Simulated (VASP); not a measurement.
# Ca26CdO27 (a cell with a defect) in VASP: notebook

The runs below take Ca26CdO27 (a cell with a defect) through single point, relaxation of the atoms, with PBE.

Program: VASP 6.6.1. These are calculated values, not measurements. Logs are shortened: lines on timing, memory, paths and dates and some standing lists are left out, and cuts for length are marked.

## Step 1: The cell of the first run

The cell holds a defect, 54 atoms: a = 10.210 Å, b = 10.210 Å, c = 10.210 Å, α = 60.00°, β = 60.00°, γ = 60.00°.

## Step 2: Single point, PBE

Contents of INCAR:

```
SYSTEM = Ca26CdO27
PREC = Accurate
ENCUT = 520
EDIFF = 1E-6
ISMEAR = -1
SIGMA = 0.01
LREAL = Auto
LASPH = .True.
NELM = 80
ALGO = Normal
ISIF = 2
LWAVE = .False.
LCHARG = .False.
GGA = PE
NBANDS = 250
LUSENCCL = .False.
```

Contents of KPOINTS:

```
Automatic mesh
0
Gamma
  2 2 2
  0 0 0
```

Contents of POSCAR:

```
Ca26CdO27
1.0
    0.0000000000      7.2195000000      7.2195000000
    7.2195000000      0.0000000000      7.2195000000
    7.2195000000      7.2195000000      0.0000000000
Cd Ca O
1 26 27
Direct
    0.0000000000      0.0000000000      0.0000000000
    0.0000000000      0.0000000000      0.3323414580
    0.0000000000      0.0000000000      0.6676585420
    0.0000000000      0.3323414580      0.0000000000
    0.0001246704      0.3332917765      0.3332917765
    0.0000000000      0.3323414580      0.6676585420
    0.0000000000      0.6676585420      0.0000000000
    0.0000000000      0.6676585420      0.3323414580
   -0.0001246704      0.6667082235      0.6667082235
    0.3323414580      0.0000000000      0.0000000000
    0.3332917765      0.0001246704      0.3332917765
    0.3323414580      0.0000000000      0.6676585420
    0.3332917765      0.3332917765      0.0001246704
    0.3332917765      0.3332917765      0.3332917765
    0.3337670892      0.3337670892      0.6662329108
    0.3323414580      0.6676585420      0.0000000000
    0.3337670892      0.6662329108      0.3337670892
    0.3337670892      0.6662329108      0.6662329108
    0.6676585420      0.0000000000      0.0000000000
    0.6676585420      0.0000000000      0.3323414580
    0.6667082235     -0.0001246704      0.6667082235
    0.6676585420      0.3323414580      0.0000000000
    0.6662329108      0.3337670892      0.3337670892
    0.6662329108      0.3337670892      0.6662329108
    0.6667082235      0.6667082235     -0.0001246704
    0.6662329108      0.6662329108      0.3337670892
    0.6667082235      0.6667082235      0.6667082235
    0.1666082150      0.1666082150      0.1666082150
    0.1666082150      0.1666082150      0.5001753551
    0.1684396170      0.1684396170      0.8315603830
    0.1666082150      0.5001753551      0.1666082150
    0.1666599906      0.5000000000      0.5000000000
    0.1666599906      0.5000000000      0.8333400094
    0.1684396170      0.8315603830      0.1684396170
    0.1666599906      0.8333400094      0.5000000000
    0.1684396170      0.8315603830      0.8315603830
    0.5001753551      0.1666082150      0.1666082150
    0.5000000000      0.1666599906      0.5000000000
    0.5000000000      0.1666599906      0.8333400094
    0.5000000000      0.5000000000      0.1666599906
    0.5000000000      0.5000000000      0.5000000000
    0.5000000000      0.5000000000      0.8333400094
    0.5000000000      0.8333400094      0.1666599906
    0.5000000000      0.8333400094      0.5000000000
    0.4998246449      0.8333917850      0.8333917850
    0.8315603830      0.1684396170      0.1684396170
    0.8333400094      0.1666599906      0.5000000000
    0.8315603830      0.1684396170      0.8315603830
    0.8333400094      0.5000000000      0.1666599906
    0.8333400094      0.5000000000      0.5000000000
    0.8333917850      0.4998246449      0.8333917850
    0.8315603830      0.8315603830      0.1684396170
    0.8333917850      0.8333917850      0.4998246449
    0.8333917850      0.8333917850      0.8333917850
```

Potentials or basis: VASP PAW PBE potentials, release 64 (Cd, Ca_sv, O).

The run is started by

```
> cat potpaw_PBE.64/Cd/POTCAR potpaw_PBE.64/Ca_sv/POTCAR potpaw_PBE.64/O/POTCAR > POTCAR
> mpirun -np 1 vasp_std > vasp.out
```

OUTCAR:

```text
SYSTEM = Ca26CdO27
   PREC = Accurate
   ENCUT = 520
   EDIFF = 1E-6
   ISMEAR = -1
   LREAL = Auto
   LASPH = .True.
   NELM = 80
   ISIF = 2
   GGA = PE

 ion  position               nearest neighbor table
   1  0.000  0.000  0.000-  30 2.43  34 2.43  36 2.43  46 2.43  48 2.43  52 2.43  10 3.39  12 3.39
                            16 3.39  19 3.39  20 3.39  22 3.39   2 3.39   3 3.39   4 3.39   6 3.39
   2  0.000  0.000  0.332-  34 2.40  46 2.40  53 2.41  28 2.41  47 2.41  35 2.41   1 3.39
   3  0.000  0.000  0.668-  36 2.40  48 2.40  29 2.41  54 2.41  35 2.41  47 2.41   1 3.39
   4  0.000  0.332  0.000-  30 2.40  46 2.40  51 2.41  28 2.41  49 2.41  33 2.41   1 3.39
   5  0.000  0.333  0.333-  28 2.41  29 2.41  31 2.41  47 2.41  49 2.41  50 2.41
   6  0.000  0.332  0.668-  30 2.40  48 2.40  29 2.41  51 2.41  50 2.41  32 2.41   1 3.39
   7  0.000  0.668  0.000-  36 2.40  52 2.40  31 2.41  54 2.41  33 2.41  49 2.41   1 3.39
   8  0.000  0.668  0.332-  34 2.40  52 2.40  31 2.41  53 2.41  32 2.41  50 2.41   1 3.39
   9  1.000  0.667  0.667-  54 2.41  53 2.41  51 2.41  35 2.41  33 2.41  32 2.41
  10  0.332  0.000  0.000-  30 2.40  34 2.40  45 2.41  28 2.41  43 2.41  39 2.41   1 3.39
  11  0.333  0.000  0.333-  28 2.41  29 2.41  37 2.41  35 2.41  43 2.41  44 2.41
  12  0.332  0.000  0.668-  30 2.40  36 2.40  29 2.41  45 2.41  44 2.41  38 2.41   1 3.39
  13  0.333  0.333  0.000-  28 2.41  31 2.41  37 2.41  33 2.41  39 2.41  42 2.41
  14  0.333  0.333  0.333-  29 2.41  31 2.41  37 2.41  32 2.41  38 2.41  40 2.41
  15  0.334  0.334  0.666-  30 2.39  41 2.40  33 2.41  38 2.41  39 2.41  32 2.41
  16  0.332  0.668  0.000-  34 2.40  36 2.40  31 2.41  45 2.41  42 2.41  40 2.41   1 3.39
  17  0.334  0.666  0.334-  34 2.39  41 2.40  35 2.41  40 2.41  32 2.41  43 2.41
  18  0.334  0.666  0.666-  36 2.39  41 2.40  33 2.41  35 2.41  42 2.41  44 2.41
[... 34 lines left out ...]
  53  0.833  0.833  0.500-   8 2.41  20 2.41   2 2.41  27 2.41  21 2.41   9 2.41
  54  0.833  0.833  0.833-   3 2.41   7 2.41  19 2.41   9 2.41  21 2.41  25 2.41

  LATTYP: Found a face centered cubic cell.
 ALAT       =    14.4390000000

  Lattice vectors:

 A1 = (   0.0000000000,   7.2195000000,   7.2195000000)
 A2 = (   7.2195000000,   0.0000000000,   7.2195000000)
 A3 = (   7.2195000000,   7.2195000000,   0.0000000000)

Analysis of symmetry for initial positions (statically):
=====================================================================
 Subroutine PRICEL returns:
 Original cell was already a primitive cell.

 Routine SETGRP: Setting up the symmetry group for a
 face centered cubic supercell.

 Subroutine GETGRP returns: Found 48 space group operations
 (whereof 48 operations were pure point group operations)
 out of a pool of 48 trial point group operations.

The static configuration has the point symmetry O_h .

Analysis of symmetry for dynamics (positions and initial velocities):
=====================================================================
 Subroutine PRICEL returns:
 Original cell was already a primitive cell.

 Routine SETGRP: Setting up the symmetry group for a
 face centered cubic supercell.

 Subroutine GETGRP returns: Found 48 space group operations
 (whereof 48 operations were pure point group operations)
 out of a pool of 48 trial point group operations.

The dynamic configuration has the point symmetry O_h .

 Subroutine INISYM returns: Found 48 space group operations
 (whereof 48 operations are pure point group operations),
 and found     1 'primitive' translations

----------------------------------------------------------------------------------------

                                     Primitive cell

  volume of cell :     752.5777

  direct lattice vectors                    reciprocal lattice vectors
     0.000000000  7.219500000  7.219500000    -0.069256874  0.069256874  0.069256874
     7.219500000  0.000000000  7.219500000     0.069256874 -0.069256874  0.069256874
     7.219500000  7.219500000  0.000000000     0.069256874  0.069256874 -0.069256874

  length of vectors
    10.209914814 10.209914814 10.209914814     0.119956424  0.119956424  0.119956424

  position of ions in fractional coordinates (direct lattice)
     0.000000000  0.000000000  0.000000000
     0.000000000  0.000000000  0.332341458
     0.000000000  0.000000000  0.667658542
     0.000000000  0.332341458  0.000000000
     0.000124670  0.333291776  0.333291776
     0.000000000  0.332341458  0.667658542
[... 46 lines left out ...]
     0.833391785  0.833391785  0.499824645
     0.833391785  0.833391785  0.833391785

  ion indices of the primitive-cell ions
   primitive index   ion index
                 1           1
                 2           2
                 3           3
                 4           4
                 5           5
                 6           6
[... 46 lines left out ...]
                53          53
                54          54

----------------------------------------------------------------------------------------

 KPOINTS: Automatic mesh

Automatic generation of k-mesh.
 Grid dimensions read from file:
 generate k-points for:    2    2    2

 Generating k-lattice:

  Cartesian coordinates                     Fractional coordinates (reciprocal lattice)
    -0.034628437  0.034628437  0.034628437     0.500000000  0.000000000  0.000000000
     0.034628437 -0.034628437  0.034628437     0.000000000  0.500000000  0.000000000
     0.034628437  0.034628437 -0.034628437     0.000000000  0.000000000  0.500000000

  Length of vectors
     0.059978212  0.059978212  0.059978212

  Shift w.r.t. Gamma in fractional coordinates (k-lattice)
     0.000000000  0.000000000  0.000000000

 Subroutine IBZKPT returns following result:
 ===========================================

 Found      3 irreducible k-points:

 Following reciprocal coordinates:
            Coordinates               Weight
  0.000000  0.000000  0.000000      1.000000
  0.500000  0.000000  0.000000      4.000000
  0.500000  0.500000  0.000000      3.000000
   k-points           NKPTS =      3   k-points in BZ     NKDIM =      3   number of bands    NBANDS=    250
   number of dos      NEDOS =    301   number of ions     NIONS =     54
   total plane-waves  NPLWV = 512000
   dimension x,y,z NGX =    80 NGY =   80 NGZ =   80
   dimension x,y,z NGXF=   160 NGYF=  160 NGZF=  160
   ions per type =               1  26  27
   NGX,Y,Z   is equivalent  to a cutoff of  13.03, 13.03, 13.03 a.u.
   NGXF,Y,Z  is equivalent  to a cutoff of  26.05, 26.05, 26.05 a.u.
 SYSTEM =  Ca26CdO27
   PREC   = accura    normal or accurate (medium, high low for compatibility)
   ISTART =      0    job   : 0-new  1-cont  2-samecut
   ICHARG =      2    charge: 1-file 2-atom 10-const
   ISPIN  =      1    spin polarized calculation?
   LNONCOLLINEAR =      F non collinear calculations
   LSORBIT =      F    spin-orbit coupling
   LASPH  =      T    aspherical Exc in radial PAW
   ENCUT  =  520.0 eV  38.22 Ry    6.18 a.u.  18.98 18.98 18.98*2*pi/ulx,y,z
   NELM   =     80;   NELMIN=  2; NELMDL= -5     # of ELM steps
   EDIFF  = 0.1E-05   stopping-criterion for ELM
   LREAL  =      T    real-space projection
   EDIFFG = 0.1E-04   stopping-criterion for IOM
   NSW    =      0    number of steps for IOM
   IBRION =     -1    ionic relax: 0-MD 1-quasi-New 2-CG
   NFREE  =      0    steps in history (QN), initial steepest desc. (CG)
   ISIF   =      2    stress and relaxation
   ISYM   =      2    0-nonsym 1-usesym 2-fastsym
   POTIM  = 0.5000    time-step for ionic-motion
   TEBEG  =    0.0;   TEEND  =   0.0 temperature during run
   PSTRESS=    0.0 pullay stress
   NELECT =     434.0000    total number of electrons
   NUPDOWN=      -1.0000    fix difference up-down
   EMIN   =  10.00;   EMAX   =-10.00  energy-range for DOS
   EFERMI =   0.00;   METHOD = LEGACY
   ISMEAR =    -1;   SIGMA  =   0.01  broadening in eV -4-tet -1-fermi 0-gaus
   EFERMI_NEDOS =   21; number of points for ismear=-14 and -15
   IALGO  =     38    algorithm
   IMIX   =      4    mixing-type and parameters
     AMIX     =   0.40;   BMIX     =  1.00
     AMIX_MAG =   1.60;   BMIX_MAG =  1.00
  volume/ion in A,a.u.               =      13.94        94.05
  Fermi-wavevector in a.u.,A,eV,Ry     =   1.362660  2.575055 25.263886  1.856843
  Thomas-Fermi vector in A             =   2.489131
   LORBIT       =      0    0 simple, 1 ext, 2 COOP (PROOUT), +10 PAW based schemes
   GGA     = PE    functional components
   LHFCALC =     F    Hartree Fock is set to
   AEXX    =    0.0000 exact exchange contribution
   IVDW    =     0    specifies the selected vdW correction
   LEPSILON=     F    determine dielectric tensor
   LRPA    =     F    only Hartree local field effects (RPA)
 non-spin polarized calculation
  energy-cutoff  :      520.00
  volume of cell :      752.58
 maximum number of plane-waves:     20276
 NGX is ok and might be reduce to    80

 number of electron     433.9999970 magnetization

 Free energy of the ion-electron system (eV)
  ---------------------------------------------------
  ext. energy  EPLUGINS =         0.00000000
  ---------------------------------------------------
  free energy    TOTEN  =      -340.78013207 eV

  energy without entropy =     -340.78013207  energy(sigma->0) =     -340.78013207

 E-fermi :   2.5804     XC(G=0): -10.4869

 val. band max:        2.2663652483   @ k =   0.0000   0.0000   0.0000
 cond. band min:       6.0317129033   @ k =   0.5000   0.5000   0.0000
 fundamental gap:      3.7653476550
 Fermi energy:         2.5804221118

 k-point     1 :       0.0000    0.0000    0.0000
  band No.  band energies     occupation
      1     -35.3691      2.00000
      2     -35.3026      2.00000
      3     -35.3026      2.00000
      4     -35.3026      2.00000
      5     -35.2984      2.00000
      6     -35.2984      2.00000
[... 685 lines left out ...]
    228       7.6868      0.00000
    229       7.6891      0.00000
 [bands above 229 left out]

------------------------ aborting loop because EDIFF is reached ----------------------------------------

  FORCE on cell =-STRESS in cart. coord.  units (eV):
  Direction    XX          YY          ZZ          XY          YZ          ZX
  --------------------------------------------------------------------------------------
  -------------------------------------------------------------------------------------
  Total        7.3646563      7.3646563      7.3646563      0.0000000      0.0000000      0.0000000
  in kB       15.6787599     15.6787599     15.6787599      0.0000000      0.0000000      0.0000000
  external PRESSURE =      15.6787599 kB  Pullay stress =       0.0000000 kB

 VOLUME and BASIS-vectors are now :
 -----------------------------------------------------------------------------
  energy-cutoff  :      520.00
  volume of cell :      752.58
      direct lattice vectors                 reciprocal lattice vectors
     0.000000000  7.219500000  7.219500000    -0.069256874  0.069256874  0.069256874
     7.219500000  0.000000000  7.219500000     0.069256874 -0.069256874  0.069256874
     7.219500000  7.219500000  0.000000000     0.069256874  0.069256874 -0.069256874

 POSITION                                       TOTAL-FORCE (eV/Angst)
 -----------------------------------------------------------------------------------
      0.00000      0.00000      0.00000         0.000000     -0.000000      0.000000
      2.39934      2.39934      0.00000         0.003630      0.003630      0.000000
      4.82016      4.82016      0.00000        -0.003630     -0.003630      0.000000
      2.39934      0.00000      2.39934         0.003630     -0.000000      0.003630
      4.81240      2.40710      2.40710         0.009451     -0.009451     -0.009451
      7.21950      4.82016      2.39934         0.000000     -0.003630      0.003630
[... 46 lines left out ...]
      9.62516      9.62516     12.03334        -0.010321     -0.010321      0.010321
     12.03334     12.03334     12.03334         0.010321      0.010321      0.010321
 -----------------------------------------------------------------------------------
    total drift:                                0.000000      0.000000      0.000000

  FREE ENERGIE OF THE ION-ELECTRON SYSTEM (eV)
  ---------------------------------------------------
  free  energy   TOTEN  =      -340.7801320695 eV

  energy  without entropy=     -340.7801320695  energy(sigma->0) =     -340.78013207
```

Wall time 4.1 min (1 × NVIDIA H100 80GB with 1 thread of AMD EPYC 7R13 (Zen 3), shared host); peak memory 1.9 GiB.

Results:

```yaml
Free_energy: -340.7801 eV
Pressure: 1.6 GPa
Largest_force: 0.024 eV/Å
Band_gap_on_the_k_mesh: 3.77 eV
```

Forces in eV/Å, atoms in the order of the input:
```
Cd   0.000  0.000  0.000
Ca   0.004  0.004  0.000
Ca  -0.004 -0.004  0.000
Ca   0.004  0.000  0.004
Ca   0.009 -0.009 -0.009
Ca   0.000 -0.004  0.004
Ca  -0.004  0.000 -0.004
Ca   0.000  0.004 -0.004
Ca  -0.009  0.009  0.009
Ca   0.000  0.004  0.004
Ca  -0.009  0.009 -0.009
Ca  -0.004  0.000  0.004
Ca  -0.009 -0.009  0.009
Ca   0.009  0.009  0.009
Ca   0.000  0.000 -0.023
Ca  -0.004  0.004  0.000
Ca   0.000 -0.023  0.000
Ca   0.023  0.000  0.000
Ca   0.000 -0.004 -0.004
Ca   0.004  0.000 -0.004
Ca   0.009 -0.009  0.009
Ca   0.004 -0.004  0.000
Ca  -0.023  0.000  0.000
Ca   0.000  0.023  0.000
Ca   0.009  0.009 -0.009
Ca   0.000  0.000  0.023
Ca  -0.009 -0.009 -0.009
O   -0.010 -0.010 -0.010
O    0.010  0.010 -0.010
O    0.000  0.000  0.024
O    0.010 -0.010  0.010
O    0.000  0.001  0.001
O   -0.001  0.000  0.001
O    0.000  0.024  0.000
O   -0.001  0.001  0.000
O   -0.024  0.000  0.000
O   -0.010  0.010  0.010
O    0.001  0.000  0.001
O    0.000 -0.001  0.001
O    0.001  0.001  0.000
O    0.000  0.000  0.000
O   -0.001 -0.001  0.000
O    0.000  0.001 -0.001
O   -0.001  0.000 -0.001
O    0.010 -0.010 -0.010
O    0.024  0.000  0.000
O    0.001 -0.001  0.000
O    0.000 -0.024  0.000
O    0.001  0.000 -0.001
O    0.000 -0.001 -0.001
O   -0.010  0.010 -0.010
O    0.000  0.000 -0.024
O   -0.010 -0.010  0.010
O    0.010  0.010  0.010
```

Levels at points of the mesh, in eV from the valence-band top:
```csv
k point,band 213,band 214,band 215,band 216,band 217,band 218,band 219,band 220,band 221,band 222
"(0.00, 0.00, 0.00)",-0.32,-0.32,0.00,0.00,0.00,3.80,4.16,4.16,4.16,4.34
"(0.50, 0.00, 0.00)",-0.39,-0.36,-0.36,-0.14,-0.14,4.17,4.48,4.51,4.51,4.65
"(0.50, 0.50, 0.00)",-0.30,-0.21,-0.21,-0.15,-0.15,3.77,4.14,5.01,5.06,5.11
```

(Part 1 of 2 ends here.)
